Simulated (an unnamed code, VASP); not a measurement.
One calculation of Sn3GeO4, two programs

The input INCAR:

```
SYSTEM = Sn3GeO4
ALGO     = Normal         ! electronic algorithm
EDIFF    = 1E-6           ! SCF threshold, eV
ENCUT    = 600            ! plane-wave cutoff, eV
GGA      = RP             ! functional
GGA_COMPAT= .False.      
ISIF     = 2              ! what is computed and relaxed
ISMEAR   = 1              ! smearing method
KPAR     = 4            
LASPH    = .True.         ! aspherical terms in the spheres
LCHARG   = .False.        ! write CHGCAR
LREAL    = .False.        ! projectors in reciprocal space
LWAVE    = .False.        ! write WAVECAR
NBANDS   = 50             ! bands
NELM     = 120            ! most SCF steps
PREC     = Accurate       ! precision mode
SIGMA    = 0.05           ! smearing width, eV
```

KPOINTS

```
k-points
0
Gamma
  6 6 6
  0 0 0
```

POSCAR

```
Sn3GeO4
1.0
    5.1713410611      0.0016582754      0.0014668117
   -0.0776760904      5.5459084960     -0.0075573249
   -0.0242495455     -0.2182049135      5.7856064310
Sn Ge O
3 1 4
Direct
    0.9428910522      0.5451834097      0.2204227443
    0.4475705936      0.9784687571      0.2160422791
    0.4391574352      0.4548227490      0.7735452247
    0.9400063696      0.0403690713      0.8016327313
    0.8067444386      0.3516929768      0.9104282222
    0.3198628186      0.6259492806      0.0952595201
    0.8183475489      0.8804945427      0.0752358475
    0.2854197432      0.1230192125      0.9074304307
```

Input for the unnamed code:

```yaml
crystal:
  lattice:
    - [5.1713410611, 0.0016582754, 0.0014668117]
    - [-0.0776760904, 5.545908496, -0.0075573249]
    - [-0.0242495455, -0.2182049135, 5.785606431]
  atoms:
    - { symbol: Sn, position: [0.9428910522, 0.5451834097, 0.2204227443] }
    - { symbol: Sn, position: [0.4475705936, 0.9784687571, 0.2160422791] }
    - { symbol: Sn, position: [0.4391574352, 0.454822749, 0.7735452247] }
    - { symbol: Ge, position: [0.9400063696, 0.0403690713, 0.8016327313] }
    - { symbol: O, position: [0.8067444386, 0.3516929768, 0.9104282222] }
    - { symbol: O, position: [0.3198628186, 0.6259492806, 0.0952595201] }
    - { symbol: O, position: [0.8183475489, 0.8804945427, 0.0752358475] }
    - { symbol: O, position: [0.2854197432, 0.1230192125, 0.9074304307] }
basis:
  ecutwfc: 420
kpoints:
  mp_grid: { grid: [6, 6, 6] }
hamiltonian:
  xc: rpbe
scf:
  occupations: { method: cold, width: 0.05 }
  initial_density: { chi_scale: 0.1 }
output:
  forces: true
  eigenvalues: true
  stress: true
```

Alike in both runs: task single point; functional RPBE; k mesh 6 × 6 × 6; no spin polarisation.

|  | VASP | unnamed code |
| --- | --- | --- |
| version | VASP 6.6.1 | unnamed code |
| potentials or method | VASP PAW PBE potentials, release 64 (Sn_d, Ge_d, O) | scalar-relativistic, plane waves, PAW |
| plane-wave cutoff (eV) | 600 | 420 |
| occupations | methfessel-paxton of order 1, width 0.05 eV | cold, width 0.05 eV |
| valence electrons in the cell | 80 | 80 |

|  | VASP | unnamed code | unnamed code less VASP |
| --- | --- | --- | --- |
| gap on the k mesh at the Fermi level (eV) | 1.72 | 1.73 | +0.012 |
| pressure (GPa) | 2.3 | 2.2 | -0.09 |
| traceless stress, the component that is largest in VASP (GPa) | -0.19 | -0.22 | -0.026 |
| rms of the force components (eV/Å) | 0.115 | 0.086 | -0.0290 |

VASP's potentials were made for PBE, not for RPBE. Atom by atom the forces differ by 0.031 eV/Å (rms over components).

Time and hardware:

|  | unnamed code | VASP |
| --- | --- | --- |
| wall time | 27 s | not given |
| run on | 4 threads | 4 cores (one MPI rank each) |
| processor | Arm Neoverse V2 | Intel Xeon Platinum 8375C (Ice Lake) |
| launch command | `dft run input.yaml --threads 4 --pin off --max-ram 8192MiB --backend cpu --events-out ev --progress --plain --runs-dir out` | `mpirun -np 4 vasp_std > vasp.out` |

Each time is that of a single run on a shared host, so it is rough. A time includes anything else that the run computed. The unnamed code was a development build. These times show the scale of the cost.
